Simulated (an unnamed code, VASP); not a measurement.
# Pb in VASP and in the unnamed code

```xyz
1
Lattice="0.0000 2.5379 2.5379 2.5379 0.0000 2.5379 2.5379 2.5379 0.0000" Properties=species:S:1:pos:R:3 pbc="T T T"
Pb    0.0000    0.0000    0.0000
```

Alike in both runs: task single point; functional PBE; k mesh 6 × 6 × 6; no spin polarisation.

|  | VASP | unnamed code |
| --- | --- | --- |
| version | VASP 6.6.1 | unnamed code |
| potentials or method | VASP PAW PBE potentials, release 64 (Pb_d) | PAW plane waves |
| plane-wave cutoff (eV) | 500 | 420 |
| occupations | fermi-dirac, width 0.1 eV | fermi-dirac |
| valence electrons in the cell | 14 | 14 |

```csv
,VASP,unnamed code,unnamed code less VASP
gap on the k mesh at the Fermi level (eV),none,none,-
pressure (GPa),0.2,0.2,+0.05
```

A gap of «none» marks a metal or a gap that the smearing closes.

Spin-orbit coupling is off throughout.

Run times:

|  | VASP | unnamed code |
| --- | --- | --- |
| wall time | not given | 3 s |
| run on | 1 core | 1 thread |
| processor | Intel Xeon 8259CL | Intel Xeon Platinum 8559C (Emerald Rapids) |
| launch command | `mpirun -np 1 vasp_std > vasp.out` | `dft run input.yaml --threads 1 --pin off --max-ram 2560MiB --backend cpu --events-out ev --progress --plain --runs-dir out` |

Each time is that of a single run on a shared host, so it is rough. A time includes anything else that the run computed. The unnamed code was a development build.
